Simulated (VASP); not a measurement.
Crystal: LaB6.

```xyz
7
Lattice="4.1550 0.0000 0.0000 0.0000 4.1550 0.0000 0.0000 0.0000 4.1550" Properties=species:S:1:pos:R:3 pbc="T T T"
La    0.0000    0.0000    0.0000
B     0.8304    2.0775    2.0775
B     3.3246    2.0775    2.0775
B     2.0775    2.0775    0.8304
B     2.0775    2.0775    3.3246
B     2.0775    0.8304    2.0775
B     2.0775    3.3246    2.0775
```

Base run:

| Property | Result |
| --- | --- |
| Program | VASP 6.6.1 |
| Functional | PBE |
| Potentials or basis | VASP PAW PBE potentials, release 64 (La, B) |
| Cutoff | 500 eV |
| k mesh | 8 × 8 × 8 |
| Occupations | gaussian, width 0.05 eV |
| Spin | no spin polarisation |
| Hubbard terms | La f U = 4.0 eV |

Its results: band gap on the k mesh zero (an odd number of electrons rules out a gap without spin polarisation); pressure 0.9 GPa; largest force 0.034 eV/Å.

**Question.** The run is repeated on the same cell with these changes: occupations from gaussian, width 0.05 eV to methfessel-paxton, width 0.025 eV; hubbard terms from La f U = 4.0 eV to none. What comes out?

**Answer.** Band gap on the k mesh zero (an odd number of electrons rules out a gap without spin polarisation); pressure -0.1 GPa; largest force 0.016 eV/Å.

Caveats: spin-orbit coupling is left out, which moves the levels of the heavy elements; an odd number of electrons without spin polarisation forces a metal; a magnetic or distorted state may lie lower; U without spin polarisation on a metal has little footing (at least some runs); the U is typed as a test and isn't derived for this compound (at least some runs).

Wall times with 7 atoms in the input: PBE single point, 55 s; PBE+U single point, 84 s. They ran on one MPI rank of Intel Xeon 8481C. Launch command: `mpirun -np 1 vasp_std > vasp.out`. Each time covers all that its run computed. The hosts were shared with other jobs.
